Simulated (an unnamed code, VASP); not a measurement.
**AlN: VASP beside the unnamed code**

```xyz
4
Lattice="3.1504 0.0000 0.0000 -1.5752 2.7283 0.0000 0.0000 0.0000 4.5481" Properties=species:S:1:pos:R:3 pbc="T T T"
Al    0.0000    1.8189    0.0069
Al    1.5752    0.9094    2.2810
N     0.0000    1.8189    1.7441
N     1.5752    0.9094    4.0182
```

Alike in both runs: task relaxation of the atoms; functional LDA; k mesh 9 × 9 × 6; occupations gaussian, width 0.05 eV; no spin polarisation.

|  | VASP | unnamed code |
| --- | --- | --- |
| version | VASP 6.6.1 | unnamed code |
| potentials or method | VASP PAW LDA potentials, release 64 (Al, N), cutoff 520 eV | scalar-relativistic, plane waves, PAW |
| valence electrons in the cell | 16 | 16 |

|  | VASP | unnamed code | unnamed code less VASP |
| --- | --- | --- | --- |
| gap on the k mesh at the Fermi level, each at its own relaxed structure (eV) | 4.06 | 4.06 | -0.003 |

LDA's correlation is that of Perdew and Zunger in VASP and of Perdew and Wang (1992) in the unnamed code. The unnamed code's warnings: stress scf threshold loose.

Cost of the runs:

- unnamed code: 12 s of wall time on 1 thread of an Intel Xeon Platinum 8259CL (Skylake/Cascade Lake), started by `dft run input.yaml --threads 1 --pin off --max-ram 2048MiB --backend cpu --events-out ev --progress --plain --runs-dir out`.

Each time is that of a single run on a shared host, so it is rough. The unnamed code's time covers its whole relaxation, of 5 steps. The unnamed code was a development build. These times show the scale of the cost.
